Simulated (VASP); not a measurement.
Mn3Sn: single point with PBEsol

Crystal: Mn3Sn.

```
Sn Mn
1.0
     5.36642    0.00000    0.00000
    -2.68321    4.64746    0.00000
     0.00000    0.00000    4.24547
Sn Mn
2 6
Direct
  0.66667 0.33333 0.75000
  0.33333 0.66667 0.25000
  0.69800 0.84900 0.75000
  0.84900 0.15100 0.25000
  0.15100 0.30200 0.75000
  0.30200 0.15100 0.25000
  0.15100 0.84900 0.75000
  0.84900 0.69800 0.25000
```

```yaml
Program: VASP 6.6.1
Task: single point
Functional: PBEsol
Potentials_or_basis: VASP PAW PBE potentials, release 64 (Sn_d, Mn_pv)
Cutoff: 520 eV
k_mesh: 6 × 6 × 6
Occupations: fermi-dirac, width 0.05 eV
Spin: collinear spin, ferromagnetic start
Starting_moments: "[0.0, 0.0, 4.0, 4.0, 4.0, 4.0, 4.0, 4.0] μB"
```

* Pressure: 0.1 GPa
* Net moment: 9.91 μB per cell
* Site moments: Sn -0.09; Mn +1.64 μB
* Valence electrons inside the program's atomic spheres: Sn 12.65; Mn 11.87

Forces in eV/Å, atoms in the order of the input:
```
Sn   0.000  0.000  0.000
Sn   0.000  0.000  0.000
Mn   0.002  0.001  0.000
Mn   0.002 -0.001  0.000
Mn   0.000 -0.003  0.000
Mn  -0.002 -0.001  0.000
Mn  -0.002  0.001  0.000
Mn   0.000  0.003  0.000
```

Levels at points of the mesh, in eV from the Fermi level:
Spin up:
```tsv
k point	band 54	band 55	band 56	band 57	band 58	band 59	band 60	band 61	band 62	band 63
(0.00, 0.00, 0.00)	-0.41	-0.41	-0.21	-0.21	0.15	0.57	0.70	0.95	1.11	1.49
(0.50, 0.00, 0.00)	-0.69	-0.64	-0.37	-0.24	-0.22	-0.13	0.69	1.03	1.44	2.14
(0.00, 0.00, 0.50)	-0.48	-0.14	-0.14	-0.14	-0.14	0.17	0.17	0.83	0.83	1.20
(0.50, 0.00, 0.50)	-0.37	-0.33	-0.33	-0.21	-0.21	0.24	0.24	0.82	0.82	1.42
```
Spin down:
```csv
k point,band 44,band 45,band 46,band 47,band 48,band 49,band 50,band 51,band 52,band 53
"(0.00, 0.00, 0.00)",-0.84,-0.55,-0.28,-0.28,-0.23,-0.23,1.23,1.23,1.35,1.35
"(0.50, 0.00, 0.00)",-0.75,-0.20,-0.18,-0.03,0.03,0.13,0.47,0.52,0.83,0.99
"(0.00, 0.00, 0.50)",-1.07,-1.07,-1.07,-0.94,-0.94,0.70,0.70,1.10,1.10,1.10
"(0.50, 0.00, 0.50)",-1.05,-0.69,-0.69,-0.67,-0.67,0.60,0.60,1.07,1.07,1.08
```

It used 490 s of CPU time on 1 thread of Intel(R) Xeon(R) Processor (Emerald Rapids) (shared host).

Caveat: the PAW data sets were made with another functional, which shifts forces and pressure a little; spin-orbit coupling is left out, which moves the levels of the heavy elements.
